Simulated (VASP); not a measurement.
# Al2O3 in VASP: notebook

The runs below take Al2O3 through single point, with PBE, r2SCAN0.

Everything below comes from runs of VASP 6.6.1. Logs are shortened: lines on timing, memory, paths and dates and some standing lists are left out, and cuts for length are marked.

### Step 1. The cell of the first run

The typed cell holds 60 atoms: a = 6.035 Å, b = 6.035 Å, c = 22.724 Å, α = 90.00°, β = 90.00°, γ = 120.00°.

### Step 2. Single point, PBE (atoms moved at random)

INCAR reads:

```
SYSTEM = Al2O3
  ALGO = Normal
  EDIFF = 1E-7
  EFERMI = MIDGAP
  ENCUT = 640
  GGA = PE
  GGA_COMPAT = .FALSE.
  ISIF = 2
  ISMEAR = 0
  ISYM = 0
  LASPH = .TRUE.
  LCHARG = .FALSE.
  LREAL = .FALSE.
  LWAVE = .FALSE.
  NELM = 120
  NSIM = 4
  PREC = Accurate
  SIGMA = 0.03
```

KPOINTS reads:

```
k-points
0
Gamma
  1 1 1
```

POSCAR reads:

```
Al2O3
1.0
    6.0349650880      0.0000000000      0.0000000000
   -3.0174825440      5.2264330772      0.0000000000
    0.0000000000      0.0000000000     22.7239080066
Al O
24 36
Direct
    0.0057570000      0.0035020000      0.2393100000
   -0.0020120000      0.0015650000      0.5730490000
    0.0006620000     -0.0007630000      0.9088220000
    0.0005020000      0.5000010000      0.2410630000
   -0.0017780000      0.5019610000      0.5748680000
    0.0025720000      0.4963010000      0.9061300000
    0.4971500000      0.0034000000      0.2421890000
    0.4949390000      0.0003030000      0.5731510000
    0.4953570000     -0.0111440000      0.9069470000
    0.5013570000      0.5001170000      0.2418800000
    0.4983060000      0.4959370000      0.5735670000
    0.4990460000      0.5090800000      0.9087080000
   -0.0060920000     -0.0041260000      0.0900650000
    0.0033350000      0.0034780000      0.4270710000
    0.0092360000     -0.0055660000      0.7589030000
    0.0069130000      0.4981730000      0.0931730000
   -0.0013210000      0.4974910000      0.4265480000
    0.0051540000      0.5014260000      0.7590090000
    0.4941790000     -0.0068330000      0.0942230000
    0.5030160000      0.0003390000      0.4261130000
    0.4988950000      0.0032600000      0.7585190000
    0.4941220000      0.4929170000      0.0915890000
    0.4991480000      0.4987870000      0.4273670000
    0.5094100000      0.5021280000      0.7587530000
    0.0028230000      0.0063870000      0.1673880000
    0.0054290000     -0.0084450000      0.5000350000
    0.0015960000     -0.0020460000      0.8351460000
   -0.0002200000      0.4999540000      0.1644600000
   -0.0051900000      0.4962450000      0.4997800000
   -0.0000680000      0.4951550000      0.8325620000
    0.5019060000      0.0040700000      0.1686100000
    0.4999030000      0.0051850000      0.5008780000
    0.4955180000      0.0001490000      0.8336950000
    0.4965730000      0.4945640000      0.1685250000
    0.5076950000      0.4998220000      0.5012060000
    0.4995760000      0.5038510000      0.8341010000
    0.3375590000      0.1670070000      0.2670840000
    0.3402120000      0.1638860000      0.6010180000
    0.3231820000      0.1634970000      0.9326830000
    0.3464300000      0.6641450000      0.2665720000
    0.3444800000      0.6828550000      0.5991800000
    0.3323560000      0.6640340000      0.9332120000
    0.8294250000      0.1628230000      0.2678230000
    0.8356800000      0.1663790000      0.6023060000
    0.8402070000      0.1616250000      0.9329840000
    0.8411280000      0.6708000000      0.2691150000
    0.8315500000      0.6636760000      0.6003530000
    0.8266150000      0.6662610000      0.9333320000
    0.1602420000      0.3235920000      0.0660020000
    0.1658040000      0.3358240000      0.3996520000
    0.1679580000      0.3367090000      0.7328390000
    0.1771250000      0.8399890000      0.0657080000
    0.1719050000      0.8344110000      0.3985220000
    0.1646030000      0.8348510000      0.7332600000
    0.6662470000      0.3331580000      0.0681570000
    0.6660470000      0.3225780000      0.4022950000
    0.6643030000      0.3345010000      0.7343680000
    0.6633470000      0.8270980000      0.0652540000
    0.6639950000      0.8305250000      0.3992160000
    0.6676840000      0.8266520000      0.7332330000
```

Potentials or basis: VASP PAW PBE potentials, release 64 (Al, O).

Started as:

```bash
cat potpaw_PBE.64/Al/POTCAR potpaw_PBE.64/O/POTCAR > POTCAR
mpirun -np 8 vasp_std > vasp.out
```

OUTCAR:

```text
SYSTEM = Al2O3
   EDIFF = 1E-7
   EFERMI = MIDGAP
   ENCUT = 640
   GGA = PE
   ISIF = 2
   ISMEAR = 0
   ISYM = 0
   LASPH = .TRUE.
   LREAL = .FALSE.
   NELM = 120
   PREC = Accurate

 ion  position               nearest neighbor table
   1  0.006  0.004  0.239-  25 1.63  37 1.85  46 1.87  43 1.87   7 2.97  10 2.99   4 3.01   4 3.02
                            10 3.04   7 3.07
   2  0.998  0.002  0.573-  26 1.66  44 1.83  47 1.87  38 1.90  11 3.00   8 3.00   5 3.02   5 3.02
                             8 3.03  11 3.03  14 3.32
   3  0.001  0.999  0.909-  27 1.67  39 1.77  45 1.77  48 1.83  12 2.99   6 2.99   9 3.02   9 3.02
                             6 3.04  12 3.04
   4  0.001  0.500  0.241-  28 1.74  46 1.84  43 1.86  40 1.90   1 3.01  10 3.01   7 3.02   7 3.02
                            10 3.02   1 3.02  16 3.36
   5  0.998  0.502  0.575-  29 1.71  47 1.81  44 1.86  41 1.89  11 3.00   8 3.00   2 3.02   2 3.02
                             8 3.03  11 3.04
   6  0.003  0.496  0.906-  30 1.67  42 1.83  45 1.85  48 1.91  12 2.96   9 2.97   3 2.99   3 3.04
                             9 3.06  12 3.08  18 3.34
   7  0.497  0.003  0.242-  31 1.67  37 1.78  43 1.83  40 1.86   1 2.97  10 2.99   4 3.02   4 3.02
                            10 3.05   1 3.07  19 3.36
   8  0.495  0.000  0.573-  32 1.64  41 1.76  38 1.78  44 1.90  11 2.98   5 3.00   2 3.00   2 3.03
                             5 3.03  11 3.05  20 3.34
   9  0.495  0.989  0.907-  33 1.67  42 1.80  45 1.90  39 1.90  12 2.91   6 2.97   3 3.02   3 3.02
                             6 3.06  12 3.13
  10  0.501  0.500  0.242-  34 1.67  40 1.76  37 1.83  46 1.88   7 2.99   1 2.99   4 3.01   4 3.02
                             1 3.04   7 3.05
  11  0.498  0.496  0.574-  35 1.65  38 1.84  47 1.84  41 1.88   8 2.98   5 3.00   2 3.00   2 3.03
                             5 3.04   8 3.05  23 3.32
  12  0.499  0.509  0.909-  36 1.70  42 1.77  48 1.80  39 1.89   9 2.91   6 2.96   3 2.99   3 3.04
                             6 3.08   9 3.13
  13  0.994  0.996  0.090-  25 1.76  49 1.80  58 1.82  52 1.86  16 2.99  19 3.01  22 3.01  22 3.03
                            19 3.03  16 3.04
  14  0.003  0.003  0.427-  26 1.66  50 1.85  53 1.88  59 1.88  23 2.99  17 3.00  20 3.01  20 3.03
                            17 3.04  23 3.04   2 3.32
  15  0.009  0.994  0.759-  27 1.73  54 1.75  60 1.88  51 1.89  21 2.93  18 2.96  24 2.99  24 3.04
                            18 3.07  21 3.11
[... 31 lines left out ...]
  38  0.340  0.164  0.601-   8 1.78  11 1.84   2 1.90
  39  0.323  0.163  0.933-   3 1.77  12 1.89   9 1.90
  40  0.346  0.664  0.267-  10 1.76   7 1.86   4 1.90
  41  0.344  0.683  0.599-   8 1.76  11 1.88   5 1.89
  42  0.332  0.664  0.933-  12 1.77   9 1.80   6 1.83
[... 16 lines left out ...]
  59  0.664  0.831  0.399-  20 1.83  23 1.85  14 1.88
  60  0.668  0.827  0.733-  24 1.79  15 1.88  21 1.89

IMPORTANT INFORMATION: All symmetrisations will be switched off!
NOSYMM: (Re-)initialisation of all symmetry stuff for point group C_1.

----------------------------------------------------------------------------------------

                                     Primitive cell

  volume of cell :     716.7425

  direct lattice vectors                    reciprocal lattice vectors
     6.034965088  0.000000000  0.000000000     0.165701041  0.095667541  0.000000000
    -3.017482544  5.226433077  0.000000000     0.000000000  0.191335082  0.000000000
     0.000000000  0.000000000 22.723908007     0.000000000  0.000000000  0.044006515

  length of vectors
     6.034965088  6.034965088 22.723908007     0.191335082  0.191335082  0.044006515

  position of ions in fractional coordinates (direct lattice)
     0.005757000  0.003502000  0.239310000
     0.997988000  0.001565000  0.573049000
     0.000662000  0.999237000  0.908822000
     0.000502000  0.500001000  0.241063000
     0.998222000  0.501961000  0.574868000
     0.002572000  0.496301000  0.906130000
[... 52 lines left out ...]
     0.663995000  0.830525000  0.399216000
     0.667684000  0.826652000  0.733233000

  ion indices of the primitive-cell ions
   primitive index   ion index
                 1           1
                 2           2
                 3           3
                 4           4
                 5           5
                 6           6
[... 52 lines left out ...]
                59          59
                60          60

----------------------------------------------------------------------------------------

 KPOINTS: k-points

Automatic generation of k-mesh.
 Grid dimensions read from file:
 generate k-points for:    1    1    1

 Generating k-lattice:

  Cartesian coordinates                     Fractional coordinates (reciprocal lattice)
     0.165701041  0.095667541  0.000000000     1.000000000  0.000000000  0.000000000
     0.000000000  0.191335082  0.000000000     0.000000000  1.000000000  0.000000000
     0.000000000  0.000000000  0.044006515     0.000000000  0.000000000  1.000000000

  Length of vectors
     0.191335082  0.191335082  0.044006515

  Shift w.r.t. Gamma in fractional coordinates (k-lattice)
     0.000000000  0.000000000  0.000000000

 Subroutine IBZKPT returns following result:
 ===========================================

 Found      1 irreducible k-points:

 Following reciprocal coordinates:
            Coordinates               Weight
  0.000000  0.000000  0.000000      1.000000
   k-points           NKPTS =      1   k-points in BZ     NKDIM =      1   number of bands    NBANDS=    176
   number of dos      NEDOS =    301   number of ions     NIONS =     60
   total plane-waves  NPLWV = 480000
   dimension x,y,z NGX =    50 NGY =   50 NGZ =  192
   dimension x,y,z NGXF=   100 NGYF=  100 NGZF=  384
   ions per type =              24  36
   NGX,Y,Z   is equivalent  to a cutoff of  13.77, 13.77, 14.05 a.u.
   NGXF,Y,Z  is equivalent  to a cutoff of  27.55, 27.55, 28.09 a.u.
 SYSTEM =  Al2O3
   PREC   = accura    normal or accurate (medium, high low for compatibility)
   ISTART =      0    job   : 0-new  1-cont  2-samecut
   ICHARG =      2    charge: 1-file 2-atom 10-const
   ISPIN  =      1    spin polarized calculation?
   LNONCOLLINEAR =      F non collinear calculations
   LSORBIT =      F    spin-orbit coupling
   LASPH  =      T    aspherical Exc in radial PAW
   ENCUT  =  640.0 eV  47.04 Ry    6.86 a.u.  12.45 12.45 46.87*2*pi/ulx,y,z
   NELM   =    120;   NELMIN=  2; NELMDL= -5     # of ELM steps
   EDIFF  = 0.1E-06   stopping-criterion for ELM
   LREAL  =      F    real-space projection
   EDIFFG = 0.1E-05   stopping-criterion for IOM
   NSW    =      0    number of steps for IOM
   IBRION =     -1    ionic relax: 0-MD 1-quasi-New 2-CG
   NFREE  =      0    steps in history (QN), initial steepest desc. (CG)
   ISIF   =      2    stress and relaxation
   ISYM   =      0    0-nonsym 1-usesym 2-fastsym
   POTIM  = 0.5000    time-step for ionic-motion
   TEBEG  =    0.0;   TEEND  =   0.0 temperature during run

   SCALEE = 1.0000    scale energy and forces
   PSTRESS=    0.0 pullay stress
   NELECT =     288.0000    total number of electrons
   NUPDOWN=      -1.0000    fix difference up-down
   EMIN   =  10.00;   EMAX   =-10.00  energy-range for DOS
   EFERMI =   0.00;   METHOD = MIDGAP
   ISMEAR =     0;   SIGMA  =   0.03  broadening in eV -4-tet -1-fermi 0-gaus
   EFERMI_NEDOS =   21; number of points for ismear=-14 and -15
   IALGO  =     38    algorithm
   IMIX   =      4    mixing-type and parameters
     AMIX     =   0.40;   BMIX     =  1.00
     AMIX_MAG =   1.60;   BMIX_MAG =  1.00
  volume/ion in A,a.u.               =      11.95        80.61
  Fermi-wavevector in a.u.,A,eV,Ry     =   1.208049  2.282882 19.856107  1.459383
  Thomas-Fermi vector in A             =   2.343669
   LORBIT       =      0    0 simple, 1 ext, 2 COOP (PROOUT), +10 PAW based schemes
   GGA     = PE    functional components
   LHFCALC =     F    Hartree Fock is set to
   AEXX    =    0.0000 exact exchange contribution
   IVDW    =     0    specifies the selected vdW correction
   LEPSILON=     F    determine dielectric tensor
   LRPA    =     F    only Hartree local field effects (RPA)

   CSHIFT  =0.1000    complex shift for real part using Kramers Kronig

   OMEGAMAX=  -1.0    maximum frequency
 non-spin polarized calculation
 Gauss-broadening in eV      SIGMA  =   0.03
  energy-cutoff  :      640.00
  volume of cell :      716.74
 maximum number of plane-waves:     26337
 NGX is ok and might be reduce to    50
   NGX = 25   NGY = 25   NGZ = 93

 number of electron     288.0000000 magnetization

 Free energy of the ion-electron system (eV)
  ---------------------------------------------------
  ext. energy  EPLUGINS =         0.00000000
  ---------------------------------------------------
  free energy    TOTEN  =      -420.64144326 eV

  energy without entropy =     -420.64144326  energy(sigma->0) =     -420.64144326

 E-fermi :   5.2878     XC(G=0):  -9.6458

 val. band max:        4.3712855036   @ k =   0.0000   0.0000   0.0000
 cond. band min:       6.2043779865   @ k =   0.0000   0.0000   0.0000
 fundamental gap:      1.8330924829
 Fermi energy:         5.2878317450

 k-point     1 :       0.0000    0.0000    0.0000
  band No.  band energies     occupation
      1     -15.6724      2.00000
      2     -15.6212      2.00000
      3     -15.6049      2.00000
      4     -15.5294      2.00000
      5     -15.4739      2.00000
      6     -15.3764      2.00000
[... 148 lines left out ...]
    155       8.7197      0.00000
    156       8.7798      0.00000
 [bands above 156 left out]

------------------------ aborting loop because EDIFF is reached ----------------------------------------

  FORCE on cell =-STRESS in cart. coord.  units (eV):
  Direction    XX          YY          ZZ          XY          YZ          ZX
  --------------------------------------------------------------------------------------
  -------------------------------------------------------------------------------------
  Total       19.6895200     19.2845238    -17.6544673     -2.4268863      0.1295347     -2.8853034
  in kB       44.0131582     43.1078460    -39.4640836     -5.4249638      0.2895567     -6.4496906
  external PRESSURE =      15.8856402 kB  Pullay stress =       0.0000000 kB

 VOLUME and BASIS-vectors are now :
 -----------------------------------------------------------------------------
  energy-cutoff  :      640.00
  volume of cell :      716.74
      direct lattice vectors                 reciprocal lattice vectors
     6.034965088  0.000000000  0.000000000     0.165701041  0.095667541  0.000000000
    -3.017482544  5.226433077  0.000000000     0.000000000  0.191335082  0.000000000
     0.000000000  0.000000000 22.723908007     0.000000000  0.000000000  0.044006515

 POSITION                                       TOTAL-FORCE (eV/Angst)
 -----------------------------------------------------------------------------------
      0.02418      0.01830      5.43806        -0.484343     -0.261964      1.671335
      6.01810      0.00818     13.02191         0.218355     -0.248445      1.315156
     -3.01119      5.22245     20.65199         0.134617     -0.412144     -0.368230
     -1.50571      2.61322      5.47789         0.361794     -0.104697     -0.616365
      4.50958      2.62347     13.06325         0.423151     -0.068624     -0.161941
     -1.48206      2.59388     20.59081        -0.939936     -0.216565      0.411353
[... 52 lines left out ...]
      1.50109      4.34068      9.07175         0.498145      0.000518      1.024384
      1.53504      4.32044     16.66192        -0.110972      0.925505      0.447774
 -----------------------------------------------------------------------------------
    total drift:                               -0.000857      0.000731     -0.001721

  FREE ENERGIE OF THE ION-ELECTRON SYSTEM (eV)
  ---------------------------------------------------
  free  energy   TOTEN  =      -420.6414432587 eV

  energy  without entropy=     -420.6414432587  energy(sigma->0) =     -420.64144326
```

Wall time 2.3 min (8 MPI ranks of Intel Xeon Platinum 8488C (Sapphire Rapids), shared host); peak memory 0.32 GiB.

Results:

* Free energy: -420.6414 eV
* Pressure: 1.6 GPa
* Largest force: 2.826 eV/Å
* Band gap on the k mesh: 1.83 eV

Forces in eV/Å, atoms in the order of the input:
```
Al  -0.484 -0.262  1.671
Al   0.218 -0.248  1.315
Al   0.135 -0.412 -0.368
Al   0.362 -0.105 -0.616
Al   0.423 -0.069 -0.162
Al  -0.940 -0.217  0.411
Al   1.064 -0.589  0.185
Al   0.993  0.504  1.058
Al  -0.301  1.503  0.458
Al   0.854  0.119  0.156
Al  -0.003  0.489  1.493
Al   0.931 -1.541 -0.777
Al   0.513 -0.327  1.520
Al   0.080 -0.512 -1.384
Al  -1.931  1.047  1.412
Al  -0.962  0.042 -1.867
Al  -0.010  0.512 -0.757
Al  -0.036 -0.441 -0.128
Al   0.578  0.930  0.151
Al  -0.216 -0.753  0.217
Al   0.928 -0.492  0.678
Al   0.510 -0.006  1.403
Al   0.222 -0.002 -0.632
Al  -1.251  0.012  1.089
O   -0.035 -0.216 -2.722
O   -0.146  0.218  0.043
O    0.057 -0.114 -1.707
O    0.096  0.230  2.815
O    0.325 -0.037  1.010
O   -0.082  0.121  0.007
O   -0.021 -0.235 -0.623
O    0.212 -0.138 -1.478
O    0.038 -0.039 -1.046
O   -0.028  0.114 -1.818
O   -0.332 -0.006 -0.965
O    0.020  0.010 -0.403
O   -0.587  0.080 -0.195
O   -1.338  0.424 -0.633
O    1.346  0.396 -0.109
O   -1.697  0.299 -0.277
O   -0.297 -1.784 -0.436
O   -0.665  0.227 -0.023
O    0.306  0.630 -0.727
O    0.045  0.284 -1.096
O   -1.342  0.412 -0.307
O    0.107 -0.151 -1.005
O   -0.115  0.311 -0.570
O    0.877 -0.345 -0.272
O    0.110  0.556  0.265
O    0.399 -0.218  0.852
O    0.476 -0.391  0.495
O   -0.691 -0.822  0.552
O   -0.457 -0.103  0.962
O    1.049 -0.429  0.040
O    0.319 -0.201  0.389
O   -0.506  1.128  0.139
O    0.814 -0.225  0.098
O   -0.321 -0.094  0.749
O    0.498  0.001  1.024
O   -0.111  0.926  0.448
```

Caveat: the k points lie up to 1.20 Å⁻¹ apart; the cell differs from its parent crystal (atoms moved at random); an odd mesh through Γ misses points on the zone boundary, where band edges can lie; forces of over 1 eV/Å act on the atoms, so gaps and moduli don't describe the material at rest.

### Step 3. Single point, r2SCAN0

POSCAR reads:

```
Al2O3
1.0
    3.0174825440      0.0000000000      0.0000000000
   -1.5087412720      2.6132165386      0.0000000000
    0.0000000000      0.0000000000      7.5746360022
Al O
2 3
Direct
    0.0000000000      0.0000000000      0.7220490000
    0.0000000000      0.0000000000      0.2779510000
    0.0000000000      0.0000000000      0.5000000000
    0.6666666667      0.3333333333      0.8005460000
    0.3333333333      0.6666666667      0.1994540000
```

INCAR.step1 reads:

```
PREC = Accurate ; ENCUT = 520
EDIFF = 1E-5 ; ISMEAR = -1
SIGMA = 0.05 ; LREAL = False
LASPH = True ; NELM = 60
ALGO = Normal ; ISIF = 2
LWAVE = True ; GGA = PE
NBANDS = 20
```

INCAR.step2 reads:

```
PREC = Accurate ; ENCUT = 520
EDIFF = 1E-7 ; ISMEAR = -1
SIGMA = 0.05 ; LREAL = False
LASPH = True ; NELM = 60
ALGO = Normal ; ISIF = 2
LWAVE = False ; LCHARG = True
METAGGA = R2SCAN ; LHFCALC = True
AEXX = 0.25 ; LMIXTAU = True
PRECFOCK = Fast ; LELF = True
LVHAR = True ; ISTART = 1
NBANDS = 20
```

KPOINTS reads:

```
Automatic mesh
0
Gamma
  6 6 2
```

Potentials or basis: VASP PAW PBE potentials, release 64 (Al, O).

Started as:

```bash
cat potpaw_PBE.64/Al/POTCAR potpaw_PBE.64/O/POTCAR > POTCAR
cp INCAR.step1 INCAR
mpirun -np 1 vasp_std > vasp.out
cp INCAR.step2 INCAR
mpirun -np 1 vasp_std > vasp.out
```

Run time: 34 min. Hardware: 1 thread of Intel Xeon 8259CL, shared host; peak memory 0.2 GiB.

It converged, with:

```yaml
Free_energy: -53.8655 eV
Pressure: -8.5 GPa
Largest_force: 0.629 eV/Å
Band_gap_on_the_k_mesh: 5.11 eV
```

Forces in eV/Å, atoms in the order of the input:
```
Al   0.000  0.000 -0.213
Al   0.000  0.000  0.213
O    0.000  0.000  0.000
O    0.000  0.000 -0.629
O    0.000  0.000  0.629
```

Stress tensor (GPa, compression positive):
```
-8.04  0.00  0.00
 0.00 -8.04  0.00
 0.00  0.00 -9.42
```

Levels at points of the mesh, in eV from the valence-band top:
```csv
k point,band 10,band 11,band 12,band 13,band 14,band 15
"(0.00, 0.00, 0.00)",-2.52,0.00,0.00,5.11,7.32,10.39
"(0.50, 0.00, 0.00)",-3.41,-1.91,-0.53,7.49,9.28,11.40
"(0.00, 0.00, 0.50)",-3.27,0.00,0.00,6.06,6.27,11.28
"(0.50, 0.00, 0.50)",-3.65,-1.84,-0.53,8.03,8.54,11.29
```

Caveat: the cell stands under tension; the PAW data sets were made with another functional, which shifts forces and pressure a little.
